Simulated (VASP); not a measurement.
# Al2TeP3 (P6/mmm) in VASP: a series of runs

Al2TeP3 is run at these levels: PBE; tasks: single point, relaxation of cell and atoms.

Everything below comes from runs of VASP 6.6.1. Logs are shortened: lines on timing, memory, paths and dates and some standing lists are left out, and cuts for length are marked.

## (1) The cell of the first run

Symmetry: P6/mmm, No. 191, hexagonal system. Conventional cell: a = 6.035 Å, b = 6.035 Å, c = 3.519 Å, α = 90.00°, β = 90.00°, γ = 120.00°. Al (site symmetry -6m2) has 6 P at 2.48 Å within 3.3 Å. Te (site symmetry 6/mmm) has 6 Al at 3.48 Å and 12 P at 3.49 Å and 2 Te at 3.52 Å within 4.6 Å. P (site symmetry mmm) has 4 Al at 2.48 Å and 4 P at 3.02 Å within 3.3 Å.

The cell was generated, and may not be a known phase.

## (2) Single point, PBE

The input, INCAR:

```
PREC = Accurate
ENCUT = 520
EDIFF = 1E-6
ISMEAR = 0
SIGMA = 0.1
LREAL = F
LASPH = T
NELM = 100
ALGO = Normal
ISIF = 2
LWAVE = F
LCHARG = T
GGA = PE
LELF = T
LVHAR = T
NBANDS = 22
```

The input, KPOINTS:

```
regular mesh
0
Gamma
  3 3 6
```

The input, POSCAR:

```
Al2TeP3
1.0
    6.0352976400      0.0000000000      0.0000000000
   -3.0176488200      5.2267210700      0.0000000000
    0.0000000000      0.0000000000      3.5186575300
Al Te P
2 1 3
Direct
    0.3333333300      0.6666666700      0.0000000000
    0.6666666700      0.3333333300      0.0000000000
    0.0000000000      0.0000000000      0.0000000000
    0.5000000000      0.0000000000      0.5000000000
    0.5000000000      0.5000000000      0.5000000000
    0.0000000000      0.5000000000      0.5000000000
```

Potentials or basis: VASP PAW PBE potentials, release 64 (Al, Te, P).

Command:

```sh
$ cat potpaw_PBE.64/Al/POTCAR potpaw_PBE.64/Te/POTCAR potpaw_PBE.64/P/POTCAR > POTCAR
$ mpirun -np 1 vasp_std > vasp.out
```

OUTCAR:

```text
PREC = Accurate
   ENCUT = 520
   EDIFF = 1E-6
   ISMEAR = 0
   LREAL = F
   LASPH = T
   NELM = 100
   ISIF = 2
   GGA = PE

 ion  position               nearest neighbor table
   1  0.333  0.667  0.000-   4 2.48   4 2.48   6 2.48   6 2.48   5 2.48   5 2.48   3 3.48   3 3.48
                             3 3.48
   2  0.667  0.333  0.000-   4 2.48   4 2.48   6 2.48   6 2.48   5 2.48   5 2.48   3 3.48   3 3.48
                             3 3.48
   3  0.000  0.000  0.000-   1 3.48   2 3.48   1 3.48   2 3.48   2 3.48   1 3.48
   4  0.500  0.000  0.500-   1 2.48   2 2.48   1 2.48   2 2.48
   5  0.500  0.500  0.500-   1 2.48   2 2.48   1 2.48   2 2.48
   6  0.000  0.500  0.500-   1 2.48   2 2.48   1 2.48   2 2.48

  LATTYP: Found a hexagonal cell.
 ALAT       =     6.0352976400
 C/A-ratio  =     0.5830130906

  Lattice vectors:

 A1 = (   6.0352976400,   0.0000000000,   0.0000000000)
 A2 = (  -3.0176488200,   5.2267210700,   0.0000000000)
 A3 = (   0.0000000000,   0.0000000000,   3.5186575300)

Analysis of symmetry for initial positions (statically):
=====================================================================
 Subroutine PRICEL returns:
 Original cell was already a primitive cell.

 Routine SETGRP: Setting up the symmetry group for a
 hexagonal supercell.

 Subroutine GETGRP returns: Found 24 space group operations
 (whereof 24 operations were pure point group operations)
 out of a pool of 24 trial point group operations.

The static configuration has the point symmetry D_6h.

Analysis of symmetry for dynamics (positions and initial velocities):
=====================================================================
 Subroutine PRICEL returns:
 Original cell was already a primitive cell.

 Routine SETGRP: Setting up the symmetry group for a
 hexagonal supercell.

 Subroutine GETGRP returns: Found 24 space group operations
 (whereof 24 operations were pure point group operations)
 out of a pool of 24 trial point group operations.

The dynamic configuration has the point symmetry D_6h.

 Subroutine INISYM returns: Found 24 space group operations
 (whereof 24 operations are pure point group operations),
 and found     1 'primitive' translations

----------------------------------------------------------------------------------------

                                     Primitive cell

  volume of cell :     110.9954

  direct lattice vectors                    reciprocal lattice vectors
[... 84 lines left out ...]
   EDIFFG = 0.1E-04   stopping-criterion for IOM
   NSW    =      0    number of steps for IOM
   IBRION =     -1    ionic relax: 0-MD 1-quasi-New 2-CG
   NFREE  =      0    steps in history (QN), initial steepest desc. (CG)
   ISIF   =      2    stress and relaxation
   ISYM   =      2    0-nonsym 1-usesym 2-fastsym
   POTIM  = 0.5000    time-step for ionic-motion
   TEBEG  =    0.0;   TEEND  =   0.0 temperature during run
   PSTRESS=    0.0 pullay stress
   NELECT =      27.0000    total number of electrons
   NUPDOWN=      -1.0000    fix difference up-down
   EMIN   =  10.00;   EMAX   =-10.00  energy-range for DOS
   EFERMI =   0.00;   METHOD = LEGACY
   ISMEAR =     0;   SIGMA  =   0.10  broadening in eV -4-tet -1-fermi 0-gaus
   EFERMI_NEDOS =   21; number of points for ismear=-14 and -15
   IALGO  =     38    algorithm
   IMIX   =      4    mixing-type and parameters
     AMIX     =   0.40;   BMIX     =  1.00
     AMIX_MAG =   1.60;   BMIX_MAG =  1.00
  volume/ion in A,a.u.               =      18.50       124.84
  Fermi-wavevector in a.u.,A,eV,Ry     =   1.021946  1.931197 14.209553  1.044373
  Thomas-Fermi vector in A             =   2.155598
   LORBIT       =      0    0 simple, 1 ext, 2 COOP (PROOUT), +10 PAW based schemes
   GGA     = PE    functional components
   LHFCALC =     F    Hartree Fock is set to
   AEXX    =    0.0000 exact exchange contribution
   IVDW    =     0    specifies the selected vdW correction
   LEPSILON=     F    determine dielectric tensor
   LRPA    =     F    only Hartree local field effects (RPA)
 non-spin polarized calculation
 Gauss-broadening in eV      SIGMA  =   0.10
  energy-cutoff  :      520.00
  volume of cell :      111.00
 maximum number of plane-waves:      3013
 NGX is ok and might be reduce to    48

 number of electron      26.9999999 magnetization

 Free energy of the ion-electron system (eV)
  ---------------------------------------------------
  ext. energy  EPLUGINS =         0.00000000
  ---------------------------------------------------
  free energy    TOTEN  =       -25.00514241 eV

  energy without entropy =      -24.96436455  energy(sigma->0) =      -24.98475348

 E-fermi :   7.6026     XC(G=0): -10.3685

 val. band max:        7.5777755980   @ k =   0.3333   0.0000   0.5000
 cond. band min:       7.6288933721   @ k =   0.3333   0.3333   0.0000
 fundamental gap:      0.0511177741
 Fermi energy:         7.6026402587

 k-point     1 :       0.0000    0.0000    0.0000
  band No.  band energies     occupation
      1      -6.1680      2.00000
      2      -2.9447      2.00000
      3      -2.4517      2.00000
      4      -2.4516      2.00000
      5      -0.5215      2.00000
      6       1.9581      2.00000
[... 289 lines left out ...]
     21      13.0647      0.00000
     22      13.0647      0.00000

------------------------ aborting loop because EDIFF is reached ----------------------------------------

  FORCE on cell =-STRESS in cart. coord.  units (eV):
  Direction    XX          YY          ZZ          XY          YZ          ZX
  --------------------------------------------------------------------------------------
  -------------------------------------------------------------------------------------
  Total        1.4894101      1.4894101      2.0912243      0.0000000     -0.0000000      0.0000000
  in kB       21.4990791     21.4990790     30.1860431      0.0000000     -0.0000000      0.0000000
  external PRESSURE =      24.3947337 kB  Pullay stress =       0.0000000 kB

 VOLUME and BASIS-vectors are now :
 -----------------------------------------------------------------------------
  energy-cutoff  :      520.00
  volume of cell :      111.00
      direct lattice vectors                 reciprocal lattice vectors
     6.035297640  0.000000000  0.000000000     0.165691911  0.095662270  0.000000000
    -3.017648820  5.226721070  0.000000000     0.000000000  0.191324539  0.000000000
     0.000000000  0.000000000  3.518657530     0.000000000  0.000000000  0.284199298

 POSITION                                       TOTAL-FORCE (eV/Angst)
 -----------------------------------------------------------------------------------
     -0.00000      3.48448      0.00000         0.000000      0.000000      0.000000
      3.01765      1.74224      0.00000        -0.000000     -0.000000      0.000000
      0.00000      0.00000      0.00000         0.000000      0.000000      0.000000
      3.01765      0.00000      1.75933         0.000000      0.000000      0.000000
      1.50882      2.61336      1.75933        -0.000000      0.000000      0.000000
     -1.50882      2.61336      1.75933         0.000000      0.000000      0.000000
 -----------------------------------------------------------------------------------
    total drift:                               -0.000000      0.000000     -0.000000

  FREE ENERGIE OF THE ION-ELECTRON SYSTEM (eV)
  ---------------------------------------------------
  free  energy   TOTEN  =       -25.0051424143 eV

  energy  without entropy=      -24.9643645526  energy(sigma->0) =      -24.98475348
```

OSZICAR:

```text
N       E                     dE             d eps       ncg     rms          rms(c)
DAV:   1     0.759504305995E+02    0.75950E+02   -0.10253E+04   528   0.994E+02
DAV:   2    -0.204331399468E+02   -0.96384E+02   -0.91739E+02   692   0.159E+02
DAV:   3    -0.260030944574E+02   -0.55700E+01   -0.54275E+01   654   0.355E+01
DAV:   4    -0.260910178278E+02   -0.87923E-01   -0.87795E-01   652   0.529E+00
DAV:   5    -0.260924831736E+02   -0.14653E-02   -0.14649E-02   670   0.715E-01    0.861E+00
DAV:   6    -0.251272756257E+02    0.96521E+00   -0.64624E+00   610   0.698E+00    0.538E+00
DAV:   7    -0.250285303054E+02    0.98745E-01   -0.60085E-01   602   0.315E+00    0.435E+00
DAV:   8    -0.250082415325E+02    0.20289E-01   -0.12011E-01   654   0.145E+00    0.588E-01
DAV:   9    -0.250052200369E+02    0.30215E-02   -0.16931E-02   636   0.508E-01    0.244E-01
DAV:  10    -0.250051424642E+02    0.77573E-04   -0.22274E-03   648   0.208E-01    0.138E-01
DAV:  11    -0.250051461294E+02   -0.36652E-05   -0.15342E-04   636   0.584E-02    0.534E-02
DAV:  12    -0.250051432870E+02    0.28424E-05   -0.41301E-05   658   0.256E-02    0.231E-02
DAV:  13    -0.250051424143E+02    0.87264E-06   -0.68916E-06   618   0.125E-02
   1 F= -.25005142E+02 E0= -.24984753E+02  d E =-.407779E-01
```

stdout:

```text
POSCAR found type information on POSCAR AlTeP
 POSCAR found :  3 types and       6 ions
 scaLAPACK will be used
 LDA part: xc-table for (Slater+PW92), standard interpolation
 POSCAR, INCAR and KPOINTS ok, starting setup
 FFT: planning ... GRIDC
 FFT: planning ... GRID_SOFT
 FFT: planning ... GRID
 WAVECAR not read
 entering main loop
```

It took 22 s on 1 thread of Intel Xeon Platinum 8488C (Sapphire Rapids), shared host; peak memory 0.24 GiB.

Results:

```yaml
Free_energy: -25.0051 eV
Pressure: 2.4 GPa
Band_gap_on_the_k_mesh: zero (an odd number of electrons rules out a gap without spin polarisation)
```

Caveat: the k points lie up to 0.40 Å⁻¹ apart, too coarse for converged energies and pressures of a metal; spin-orbit coupling is left out, which moves the levels of the heavy elements; an odd number of electrons without spin polarisation forces a metal; a magnetic or distorted state may lie lower.

[end of part 1 of 2]

The gap in the log of VASP goes by the Fermi energy; the results here count the filled bands.